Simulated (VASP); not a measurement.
Wanted: the native input for a VASP 6.6.1 run.

```
Task                   : single point
Functional             : PBE
Potentials or basis    : VASP PAW PBE potentials, release 64 (Sr_sv, Zn, As)
Cutoff                 : 400 eV
k mesh                 : 2 × 2 × 2
Occupations            : gaussian, width 0.1 eV
Spin                   : no spin polarisation
Dipole correction      : no
Further INCAR settings : ALGO = Normal; EDIFF = 1e-06; NBANDS = 72
```

The structure of Sr2Zn2As3 lies in POSCAR:

```
Sr2Zn2As3
1.0
    6.5860820000     -0.6828760000     -0.1058240000
    0.9546780000      7.1943230000      0.1228820000
   -0.6011650000      0.5551990000      7.1348800000
Sr Zn As
4 4 6
Direct
    0.6050940918      0.1683981036      0.5282031907
    0.8416659212      0.3721761892      0.1289965213
    0.1499286143      0.9493850627      0.5381221142
    0.6921780464      0.7113042337      0.4248032991
    0.2459649231      0.1686949859      0.1751341879
    0.1731703625      0.5107237699      0.9043822492
    0.3970277972      0.4990549270      0.2189438648
    0.7301118792      0.0213637188      0.9228950092
    0.2617122178      0.8410366159      0.0256789424
    0.8446514959      0.7160819399      0.8421925553
    0.0471361223      0.2072155286      0.8181871418
    0.4514278814      0.2751408152      0.8751589446
    0.2774235204      0.4667292695      0.5472843889
    0.4476775113      0.6846915629      0.7608406527
```

These files were run (other wordings do the same):

INCAR

```
PREC = Accurate
ENCUT = 400
EDIFF = 1E-6
ISMEAR = 0
SIGMA = 0.1
LREAL = False
LASPH = True
NELM = 120
ALGO = Normal
ISIF = 2
LWAVE = False
LCHARG = True
GGA = PE
LELF = True
LVHAR = True
NBANDS = 72
GGA_COMPAT = False
```

KPOINTS

```
Automatic mesh
0
Gamma
  2 2 2
```

Potentials or basis: VASP PAW PBE potentials, release 64 (Sr_sv, Zn, As).

Command:

```bash
$ cat potpaw_PBE.64/Sr_sv/POTCAR potpaw_PBE.64/Zn/POTCAR potpaw_PBE.64/As/POTCAR > POTCAR
$ mpirun -np 1 vasp_std > vasp.out
```

Results of the run:

```yaml
Pressure: 6.2 GPa
Largest_force: 2.085 eV/Å
Band_gap_on_the_k_mesh: zero (bands 59 and 60 overlap by 0.49 eV)
```

Caveat: the k points lie up to 0.48 Å⁻¹ apart.

Run time: 4.8 min on 1 thread of Intel(R) Xeon(R) Processor (Emerald Rapids), with other jobs on the host, peak memory 0.37 GiB.
